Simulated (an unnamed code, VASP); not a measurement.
## One calculation of Si7Ge, two programs

Contents of INCAR:

```
SYSTEM = Si7Ge
PREC = Accurate
ENCUT = 500
EDIFF = 1E-6
ISMEAR = 0
SIGMA = 0.02
LREAL = .FALSE.
LASPH = .TRUE.
NELM = 120
ALGO = Normal
ISIF = 2
LWAVE = .FALSE.
LCHARG = .TRUE.
GGA = PE
LELF = .TRUE.
LVHAR = .TRUE.
NBANDS = 31
GGA_COMPAT = .FALSE.
```

Contents of KPOINTS:

```
regular mesh
0
G
  8 8 4
  0 0 0
```

File POSCAR:

```
Si7Ge
1.0
    0.0000000000     -2.7512608624     -2.7512608624
    2.7499262061      5.5009923776     -2.7497315152
    5.4994303481     -2.7501006095      2.7501006095
Ge Si
1 7
Direct
    0.7499266025      0.4998532050      0.2500181712
    0.5004988105      0.0009976210      0.5016170504
    0.2500991672      0.5001983345      0.7500164109
   -0.0004989996     -0.0009979991     -0.0015731280
    0.8131304433      0.6262608867      0.9328824845
    0.5592784734      0.1185569469      0.1865511213
    0.3142834655      0.6285669311      0.4428839640
    0.0632820371      0.1265640742      0.6876039257
```

Input for the unnamed code:

```yaml
crystal:
  lattice:
    - [0.0, -2.7512608624, -2.7512608624]
    - [2.7499262061, 5.5009923776, -2.7497315152]
    - [5.4994303481, -2.7501006095, 2.7501006095]
  atoms:
    - { symbol: Ge, position: [0.7499266025, 0.499853205, 0.2500181712] }
    - { symbol: Si, position: [0.5004988105, 0.000997621, 0.5016170504] }
    - { symbol: Si, position: [0.2500991672, 0.5001983345, 0.7500164109] }
    - { symbol: Si, position: [-0.0004989996, -0.0009979991, -0.001573128] }
    - { symbol: Si, position: [0.8131304433, 0.6262608867, 0.9328824845] }
    - { symbol: Si, position: [0.5592784734, 0.1185569469, 0.1865511213] }
    - { symbol: Si, position: [0.3142834655, 0.6285669311, 0.442883964] }
    - { symbol: Si, position: [0.0632820371, 0.1265640742, 0.6876039257] }
basis:
  ecutwfc: 420
kpoints:
  mp_grid: { grid: [8, 8, 4] }
  band_path:
    path:
      - [[0.0, 0.0, 0.0], [-0.54691355, 0.27345677, 0.0]]
      - [[-0.45308645, 0.72654323, 0.0], [0.0, 0.5, 0.0], [0.0, 0.0, 0.0], [0.0, 0.5, -0.5], [-0.46873599, 0.734368, -0.5]]
      - [[-0.53126401, 0.265632, -0.5], [0.0, 0.0, -0.5], [0.0, 0.0, 0.0]]
      - [[-0.5, 0.5, -0.5], [0.0, 0.0, 0.0], [-0.5, 0.5, 0.0]]
    npoints: 10
hamiltonian:
  xc: pbe
  pseudopotentials: { kind: paw, paw: { folder: soft_1 } }
scf:
  occupations: { method: gaussian, width: 0.02 }
  n_extra_bands: 10
output:
  forces: true
  stress: true
  eigenvalues: true
```

Alike in both runs: task single point; functional PBE; k mesh 8 × 8 × 4; occupations gaussian, width 0.02 eV; no spin polarisation.

|  | VASP | unnamed code |
| --- | --- | --- |
| version | VASP 6.6.1 | unnamed code |
| potentials or method | VASP PAW PBE potentials, release 64 (Ge_d, Si) | scalar-relativistic, plane waves, PAW |
| plane-wave cutoff (eV) | 500 | 420 |
| valence electrons in the cell | 42 | 42 |

VASP gave:

* gap on the k mesh at the Fermi level (eV): 0.62
* least direct gap on the mesh (eV): 0.92
* pressure (GPa): -0.1

**Question.** What did the unnamed code give for the same quantities?

**Answer.** gap on the k mesh at the Fermi level (eV): 0.62; least direct gap on the mesh (eV): 0.92; pressure (GPa): 0.0.

Cost of the runs:

- unnamed code: 17 s of wall time on 4 threads of an AMD EPYC 7R43 (Zen 3), started by `dft run input.yaml --threads 4 --pin off --max-ram 12288MiB --backend cpu --events-out ev --progress --plain --runs-dir out`.

Each run was timed once on a host shared with other jobs, which can slow it. A run may also have computed things that aren't shown. The unnamed code was a development build.
